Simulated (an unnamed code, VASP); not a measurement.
One calculation of Ta3AlN4, two programs

The input INCAR:

```
SYSTEM = Ta3AlN4
  ALGO = Normal
  EDIFF = 1E-6
  ENCUT = 520
  GGA = PE
  ISIF = 2
  ISMEAR = 0
  ISPIN = 2
  LASPH = .True.
  LCHARG = .False.
  LMAXMIX = 4
  LORBIT = 11
  LREAL = .False.
  LWAVE = .False.
  MAGMOM = 1 1 1 0 0 0 0 0
  NBANDS = 42
  NELM = 150
  PREC = Accurate
  SIGMA = 0.1
```

The input KPOINTS:

```
k-points
0
Gamma
  6 6 2
  0 0 0
```

POSCAR

```
Ta3AlN4
1.0
    3.3573092400      0.0000000000      0.0000000000
    0.0000000000      3.3573092400      0.0000000000
    0.0000000000      0.0000000000      9.4959045300
Ta Al N
3 1 4
Direct
    0.0000000000      0.0000000000      0.7500000000
    0.5000000000      0.5000000000      0.0000000000
    0.0000000000      0.0000000000      0.2500000000
    0.5000000000      0.5000000000      0.5000000000
    0.0000000000      0.0000000000      0.0000000000
    0.5000000000      0.5000000000      0.2500000000
    0.0000000000      0.0000000000      0.5000000000
    0.5000000000      0.5000000000      0.7500000000
```

Input for the unnamed code:

```yaml
crystal:
  lattice:
    - [3.35730924, 0.0, 0.0]
    - [0.0, 3.35730924, 0.0]
    - [0.0, 0.0, 9.49590453]
  atoms:
    - { symbol: Ta, position: [0.0, 0.0, 0.75], spin: 1.0 }
    - { symbol: Ta, position: [0.5, 0.5, 0.0], spin: 1.0 }
    - { symbol: Ta, position: [0.0, 0.0, 0.25], spin: 1.0 }
    - { symbol: Al, position: [0.5, 0.5, 0.5] }
    - { symbol: "N", position: [0.0, 0.0, 0.0] }
    - { symbol: "N", position: [0.5, 0.5, 0.25] }
    - { symbol: "N", position: [0.0, 0.0, 0.5] }
    - { symbol: "N", position: [0.5, 0.5, 0.75] }
basis:
  ecutwfc: 420
kpoints:
  mp_grid: { grid: [6, 6, 2] }
hamiltonian:
  xc: pbe
scf:
  occupations: { method: gaussian, width: 0.1 }
  lower_state_search: "off"
output:
  forces: true
  stress: true
  eigenvalues: true
  populations: true
magnetization:
  spin_polarized: true
```

Alike in both runs: task single point; functional PBE; k mesh 6 × 6 × 2; occupations gaussian, width 0.1 eV; collinear spin.

```csv
,VASP,unnamed code
version,VASP 6.6.1,unnamed code
potentials or method,"VASP PAW PBE potentials, release 64 (Ta_pv, Al, N)","scalar-relativistic, plane waves, PAW"
plane-wave cutoff (eV),520,420
valence electrons in the cell,56,62
```

|  | VASP | unnamed code | unnamed code less VASP |
| --- | --- | --- | --- |
| gap on the k mesh at the Fermi level (eV) | none | none | - |
| rms of the force components (eV/Å) | 0.309 | 0.309 | -0.0008 |
| net moment per atom (μB) | 0.00 | 0.00 | 0.000 |

Atom by atom the forces differ by 0.002 eV/Å (rms over components). A gap of «none» marks a metal or a gap that the smearing closes. VASP's potentials hold 56 valence electrons a cell and the unnamed code's 62, so a difference there can come from the potentials and not from the codes. The unnamed code's warnings: seeded moment not kept.

Neither program's run includes spin-orbit coupling.

Time and hardware:

|  | unnamed code | VASP |
| --- | --- | --- |
| wall time | 37 s | not given |
| run on | 1 thread | 1 core |
| processor | Intel Xeon at 2.5 GHz (Skylake/Cascade Lake) | Intel Xeon Platinum 8259CL (Skylake/Cascade Lake) |
| launch command | `dft run input.yaml --threads 1 --pin off --max-ram 2560MiB --backend cpu --events-out ev --progress --plain --runs-dir out` | `mpirun -np 1 vasp_std > vasp.out` |

Each run was timed once on a host shared with other jobs, which can slow it. A run may also have computed things that aren't shown. The unnamed code was a development build.
